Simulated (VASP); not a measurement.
# V2O3 (R-3c) in VASP: a series of runs, part 2 of 2

VASP 6.6.1. Earlier steps stand in the parts before.

## Step 3: Single point, PBE+U, collinear spin, antiferromagnetic start

Input file INCAR:

```
SYSTEM = V2O3
PREC     = Accurate       ! precision mode
ENCUT    = 600            ! plane-wave cutoff, eV
EDIFF    = 1E-6           ! SCF threshold, eV
ISMEAR   = -1             ! smearing method
SIGMA    = 0.02           ! smearing width, eV
LREAL    = .False.        ! projectors in reciprocal space
LASPH    = .True.         ! aspherical terms in the spheres
NELM     = 200            ! most SCF steps
ALGO     = Normal         ! electronic algorithm
ISIF     = 2              ! what is computed and relaxed
LWAVE    = .False.        ! write WAVECAR
LCHARG   = .True.         ! write CHGCAR
ISPIN    = 2              ! spin polarisation
MAGMOM   = 2 -2 -2 2 0 0 0 0 0 0 ! initial moments
LORBIT   = 11             ! projections on sites
LMAXMIX  = 4              ! l up to which the mixer works
LDAU     = .True.         ! DFT+U
LDAUTYPE = 2            
LDAUL    = 2 -1           ! shell
LDAUU    = 6.5 0          ! U, eV
LDAUJ    = 0 0          
LDAUPRINT= 1            
GGA      = PE             ! functional
LELF     = .True.         ! ELF
LVHAR    = .True.       
NBANDS   = 59             ! bands
GGA_COMPAT= .False.
```

Input file KPOINTS:

```
Automatic mesh
0
Gamma
  4 4 4
  0 0 0
```

Input file POSCAR:

```
V2O3
1.0
    2.4760004800      1.4295195400      4.6673300000
   -2.4760004800      1.4295195400      4.6673300000
    0.0000000000     -2.8590390800      4.6673300000
V O
4 6
Direct
    0.8463000000      0.8463000000      0.8463000000
    0.6537000000      0.6537000000      0.6537000000
    0.1537000000      0.1537000000      0.1537000000
    0.3463000000      0.3463000000      0.3463000000
    0.0650000000      0.4350000000      0.7500000000
    0.7500000000      0.0650000000      0.4350000000
    0.4350000000      0.7500000000      0.0650000000
    0.9350000000      0.5650000000      0.2500000000
    0.2500000000      0.9350000000      0.5650000000
    0.5650000000      0.2500000000      0.9350000000
```

Potentials or basis: VASP PAW PBE potentials, release 64 (V_sv, O).

Run with:

```sh
> cat potpaw_PBE.64/V_sv/POTCAR potpaw_PBE.64/O/POTCAR > POTCAR
> mpirun -np 1 vasp_std > vasp.out
```

OUTCAR:

```text
SYSTEM = V2O3
   PREC = Accurate
   ENCUT = 600
   EDIFF = 1E-6
   ISMEAR = -1
   LREAL = .False.
   LASPH = .True.
   NELM = 200
   ISIF = 2
   ISPIN = 2
   LORBIT = 11
   GGA = PE

 ion  position               nearest neighbor table
   1  0.846  0.846  0.846-   9 1.96   8 1.96  10 1.96   6 2.06   7 2.06   5 2.06   2 2.70   3 2.88
                             3 2.88   3 2.88
   2  0.654  0.654  0.654-  10 1.96   8 1.96   9 1.96   7 2.06   6 2.06   5 2.06   1 2.70   4 2.88
                             4 2.88   4 2.88
   3  0.154  0.154  0.154-   6 1.96   5 1.96   7 1.96   9 2.06  10 2.06   8 2.06   4 2.70   1 2.88
                             1 2.88   1 2.88
   4  0.346  0.346  0.346-   7 1.96   5 1.96   6 1.96  10 2.06   9 2.06   8 2.06   3 2.70   2 2.88
                             2 2.88   2 2.88
   5  0.065  0.435  0.750-   3 1.96   4 1.96   1 2.06   2 2.06
   6  0.750  0.065  0.435-   3 1.96   4 1.96   1 2.06   2 2.06
   7  0.435  0.750  0.065-   4 1.96   3 1.96   2 2.06   1 2.06
   8  0.935  0.565  0.250-   1 1.96   2 1.96   3 2.06   4 2.06
   9  0.250  0.935  0.565-   1 1.96   2 1.96   3 2.06   4 2.06
  10  0.565  0.250  0.935-   2 1.96   1 1.96   4 2.06   3 2.06

  LATTYP: Found a trigonal (rhomboedric) cell.
 ALAT       =     5.4733969179
 COS(alpha) =     0.5907227939

  Lattice vectors:

 A1 = (   2.4760004800,   1.4295195400,   4.6673300000)
 A2 = (  -2.4760004800,   1.4295195400,   4.6673300000)
 A3 = (   0.0000000000,  -2.8590390800,   4.6673300000)

Analysis of symmetry for initial positions (statically):
=====================================================================
 Subroutine PRICEL returns:
 Original cell was already a primitive cell.

 Routine SETGRP: Setting up the symmetry group for a
 trigonal (rhombohedral) supercell.

 Subroutine GETGRP returns: Found 12 space group operations
[... 1106 lines left out ...]
      2     -58.2049      1.00000
      3     -56.3114      1.00000
      4     -56.3081      1.00000
      5     -32.3044      1.00000
      6     -32.2572      1.00000
[... 756 lines left out ...]
     55      12.8040      0.00000
     56      12.8040      0.00000
 [bands above 56 left out]

------------------------ aborting loop because EDIFF is reached ----------------------------------------

  FORCE on cell =-STRESS in cart. coord.  units (eV):
  Direction    XX          YY          ZZ          XY          YZ          ZX
  --------------------------------------------------------------------------------------
  -------------------------------------------------------------------------------------
  Total       17.2668644     17.2668643     17.6487178      0.0000000      0.0000000      0.0000000
  in kB      279.1023427    279.1023413    285.2746378      0.0000000      0.0000000      0.0000000
  external PRESSURE =     281.1597739 kB  Pullay stress =       0.0000000 kB

 VOLUME and BASIS-vectors are now :
 -----------------------------------------------------------------------------
  energy-cutoff  :      600.00
  volume of cell :       99.12
      direct lattice vectors                 reciprocal lattice vectors
     2.476000480  1.429519540  4.667330000     0.201938572  0.116589289  0.071418420
    -2.476000480  1.429519540  4.667330000    -0.201938572  0.116589289  0.071418420
     0.000000000 -2.859039080  4.667330000     0.000000000 -0.233178578  0.071418420

 POSITION                                       TOTAL-FORCE (eV/Angst)
 -----------------------------------------------------------------------------------
      0.00000      0.00000     11.84988        -0.000000      0.000000      0.902624
      0.00000      0.00000      9.15310        -0.000000      0.000000     -0.902624
      0.00000      0.00000      2.15211        -0.000000      0.000000     -0.902624
      0.00000      0.00000      4.84889        -0.000000      0.000000      0.902624
     -0.91612     -1.42952      5.83416        -0.635991      0.000000     -0.000000
      1.69606     -0.07862      5.83416         0.317995     -0.550784     -0.000000
     -0.77994      1.50814      5.83416         0.317995      0.550784     -0.000000
      0.91612      1.42952      8.16783         0.635991      0.000000     -0.000000
     -1.69606      0.07862      8.16783        -0.317995      0.550784     -0.000000
      0.77994     -1.50814      8.16783        -0.317995     -0.550784     -0.000000
 -----------------------------------------------------------------------------------
    total drift:                               -0.000000     -0.000000      0.000000

  FREE ENERGIE OF THE ION-ELECTRON SYSTEM (eV)
  ---------------------------------------------------
  free  energy   TOTEN  =       -72.6529559468 eV

  energy  without entropy=      -72.6529559468  energy(sigma->0) =      -72.65295595

 total charge

# of ion       s       p       d       tot
------------------------------------------
    1        2.250   6.273   2.867  11.390
    2        2.250   6.273   2.867  11.390
    3        2.250   6.273   2.867  11.390
    4        2.250   6.273   2.867  11.390
    5        1.554   3.576   0.000   5.130
    6        1.554   3.576   0.000   5.130
    7        1.554   3.576   0.000   5.130
    8        1.554   3.576   0.000   5.130
    9        1.554   3.576   0.000   5.130
   10        1.554   3.576   0.000   5.130
--------------------------------------------------
tot         18.322  46.550  11.468  76.340

 magnetization (x)

# of ion       s       p       d       tot
------------------------------------------
    1        0.015   0.017   1.872   1.904
    2       -0.015  -0.017  -1.872  -1.904
    3       -0.015  -0.017  -1.872  -1.904
    4        0.015   0.017   1.872   1.904
    5        0.000   0.000   0.000   0.000
    6        0.000   0.000   0.000   0.000
    7        0.000   0.000   0.000   0.000
    8        0.000   0.000   0.000   0.000
    9        0.000   0.000   0.000   0.000
   10        0.000   0.000   0.000   0.000
--------------------------------------------------
tot          0.000   0.000   0.000   0.000
```

OSZICAR:

```text
N       E                     dE             d eps       ncg     rms          rms(c)
DAV:   1     0.143346911284E+04    0.14335E+04   -0.54471E+04  3116   0.186E+03
DAV:   2     0.691200620173E+02   -0.13643E+04   -0.12935E+04  3147   0.575E+02
DAV:   3    -0.803215594006E+02   -0.14944E+03   -0.14597E+03  3462   0.191E+02
[... 11 lines left out ...]
DAV:  15    -0.726528141479E+02   -0.40343E-03   -0.74618E-04  3683   0.143E-01    0.744E-02
DAV:  16    -0.726529145870E+02   -0.10044E-03   -0.33005E-04  3599   0.970E-02    0.338E-02
DAV:  17    -0.726529512742E+02   -0.36687E-04   -0.62310E-05  3683   0.485E-02    0.169E-02
DAV:  18    -0.726529556549E+02   -0.43807E-05   -0.13073E-05  3146   0.218E-02    0.468E-03
DAV:  19    -0.726529559468E+02   -0.29185E-06   -0.20401E-06  2421   0.855E-03
   1 F= -.72652956E+02 E0= -.72652956E+02  d E =-.216201E-12  mag=    -0.0000
```

stdout:

```text
POSCAR found type information on POSCAR V O
 POSCAR found :  2 types and      10 ions
 scaLAPACK will be used
 LDA part: xc-table for (Slater+PW92), standard interpolation
 POSCAR, INCAR and KPOINTS ok, starting setup
 FFT: planning ... GRIDC
 FFT: planning ... GRID_SOFT
 FFT: planning ... GRID
 WAVECAR not read
 entering main loop
```

It took 3.1 min on 1 thread of Intel Xeon 6975P-C (Granite Rapids), shared host; peak memory 0.45 GiB.

Results:

```
Free energy                                           : -72.6530 eV
Pressure                                              : 28.1 GPa
Largest force                                         : 0.903 eV/Å
Band gap on the k mesh                                : 2.97 eV (least direct gap 3.04 eV)
Net moment                                            : 0.00 μB per cell
Site moments                                          : V +1.90, -1.90 (each value once); O +0.00 μB
Valence electrons inside the program's atomic spheres : V 11.39; O 5.13
```

Forces in eV/Å, atoms in the order of the input:
```
V    0.000  0.000  0.903
V    0.000  0.000 -0.903
V    0.000  0.000 -0.903
V    0.000  0.000  0.903
O   -0.636  0.000  0.000
O    0.318 -0.551  0.000
O    0.318  0.551  0.000
O    0.636  0.000  0.000
O   -0.318  0.551  0.000
O   -0.318 -0.551  0.000
```

Eigenvalues of the final occupation matrices:
```tsv
site	spin	trace	eigenvalues
site 1 d	1	2.39	0.08 0.22 0.22 0.94 0.94
site 1 d	2	0.51	0.04 0.04 0.06 0.18 0.18
site 2 d	1	0.51	0.04 0.04 0.06 0.18 0.18
site 2 d	2	2.39	0.08 0.22 0.22 0.94 0.94
site 3 d	1	0.51	0.04 0.04 0.06 0.18 0.18
site 3 d	2	2.39	0.08 0.22 0.22 0.94 0.94
site 4 d	1	2.39	0.08 0.22 0.22 0.94 0.94
site 4 d	2	0.51	0.04 0.04 0.06 0.18 0.18
```

Caveat: the cell stands under pressure. A k mesh can miss the band edges.

## Step 4: Single point, PBE+U, collinear spin, antiferromagnetic start

Input file INCAR:

```
PREC     = Accurate       # precision mode
ENCUT    = 600            # plane-wave cutoff, eV
EDIFF    = 1E-6           # SCF threshold, eV
ISMEAR   = -5             # smearing method
SIGMA    = 0.1            # smearing width, eV
LREAL    = F              # projectors in reciprocal space
LASPH    = T              # aspherical terms in the spheres
NELM     = 200            # most SCF steps
ALGO     = Normal         # electronic algorithm
ISIF     = 2              # what is computed and relaxed
LWAVE    = F              # write WAVECAR
LCHARG   = T              # write CHGCAR
ISPIN    = 2              # spin polarisation
MAGMOM   = 2 -2 -2 2 0 0 0 0 0 0 # initial moments
LORBIT   = 11             # projections on sites
LMAXMIX  = 4              # l up to which the mixer works
LDAU     = T              # DFT+U
LDAUTYPE = 2            
LDAUL    = 2 -1           # shell
LDAUU    = 6.5 0          # U, eV
LDAUJ    = 0 0          
LDAUPRINT= 1            
GGA      = PE             # functional
LELF     = T              # ELF
LVHAR    = T            
NBANDS   = 59             # bands
GGA_COMPAT= F
```

Input file KPOINTS:

```
regular mesh
0
Gamma
  4 4 4
```

POSCAR is that of step 3.

Run with:

```sh
> cat potpaw_PBE.64/V_sv/POTCAR potpaw_PBE.64/O/POTCAR > POTCAR
> mpirun -np 1 vasp_std > vasp.out
```

Wall time 3.5 min (1 thread of Intel Xeon 6975P-C (Granite Rapids), shared host); peak memory 0.45 GiB.

Results (log left out):

```yaml
Free_energy: -72.6530 eV
Pressure: 28.1 GPa
Largest_force: 0.903 eV/Å
Band_gap_on_the_k_mesh: 2.97 eV (least direct gap 3.04 eV)
Net_moment: 0.00 μB per cell
Site_moments: V +1.90, -1.90 (each value once); O +0.00 μB
Valence_electrons_inside_the_program's_atomic_spheres: V 11.39; O 5.13
```

Forces in eV/Å, atoms in the order of the input:
```
V    0.000  0.000  0.903
V    0.000  0.000 -0.903
V    0.000  0.000 -0.903
V    0.000  0.000  0.903
O   -0.636  0.000  0.000
O    0.318 -0.551  0.000
O    0.318  0.551  0.000
O    0.636  0.000  0.000
O   -0.318  0.551  0.000
O   -0.318 -0.551  0.000
```

Stress tensor (GPa, compression positive):
```
27.91  0.00  0.00
 0.00 27.91  0.00
 0.00  0.00 28.53
```

Levels at points of the mesh, in eV from the valence-band top:
Spin up:
| k point | band 42 | band 43 | band 44 | band 45 | band 46 | band 47 |
| --- | --- | --- | --- | --- | --- | --- |
| (0.00, 0.00, 0.00) | -0.83 | -0.07 | -0.07 | 2.97 | 4.24 | 4.86 |
| (0.50, 0.00, 0.00) | -0.85 | -0.10 | -0.10 | 3.52 | 3.52 | 5.27 |
| (0.50, 0.50, 0.00) | -0.68 | -0.47 | -0.34 | 3.61 | 3.77 | 4.94 |
| (0.50, 0.50, 0.50) | -0.56 | -0.56 | -0.56 | 4.01 | 4.01 | 5.24 |
Spin down:
```
           k point  band 42  band 43  band 44  band 45  band 46  band 47
(0.00, 0.00, 0.00)    -0.83    -0.07    -0.07     2.97     4.24     4.86
(0.50, 0.00, 0.00)    -0.85    -0.10    -0.10     3.52     3.52     5.27
(0.50, 0.50, 0.00)    -0.68    -0.47    -0.34     3.61     3.77     4.94
(0.50, 0.50, 0.50)    -0.56    -0.56    -0.56     4.01     4.01     5.24
```

Eigenvalues of the final occupation matrices:
```csv
site,spin,trace,eigenvalues
site 1 d,1,2.39,0.08 0.22 0.22 0.94 0.94
site 1 d,2,0.51,0.04 0.04 0.06 0.18 0.18
site 2 d,1,0.51,0.04 0.04 0.06 0.18 0.18
site 2 d,2,2.39,0.08 0.22 0.22 0.94 0.94
site 3 d,1,0.51,0.04 0.04 0.06 0.18 0.18
site 3 d,2,2.39,0.08 0.22 0.22 0.94 0.94
site 4 d,1,2.39,0.08 0.22 0.22 0.94 0.94
site 4 d,2,0.51,0.04 0.04 0.06 0.18 0.18
```

Caveat: the cell stands under pressure. A k mesh can miss the band edges.

## Step 5: Summary

| k mesh | smearing | gap on the mesh (eV) | pressure (GPa) | moment (μB) | largest force (eV/Å) |
| --- | --- | --- | --- | --- | --- |
| 2 × 2 × 2 | fermi-dirac 0.02 eV | 3.04 | 28.1 | 0.00 | 0.91 |
| 4 × 4 × 4 | fermi-dirac 0.02 eV | 2.97 | 28.1 | 0.00 | 0.90 |
| 4 × 4 × 4 | tetrahedron | 2.97 | 28.1 | 0.00 | 0.90 |

Alike in all rows: task single point; level PBE+U; potentials or basis VASP PAW PBE potentials, release 64 (V_sv, O); spin collinear, antiferromagnetic start; V d U = 6.5 eV; cell as given; cutoff (eV) 600.

Caveats: some runs use coarse meshes; the cell stands under pressure (at least some runs).

Total energies depend on the potentials used, so only differences within one code and one set of settings carry meaning.
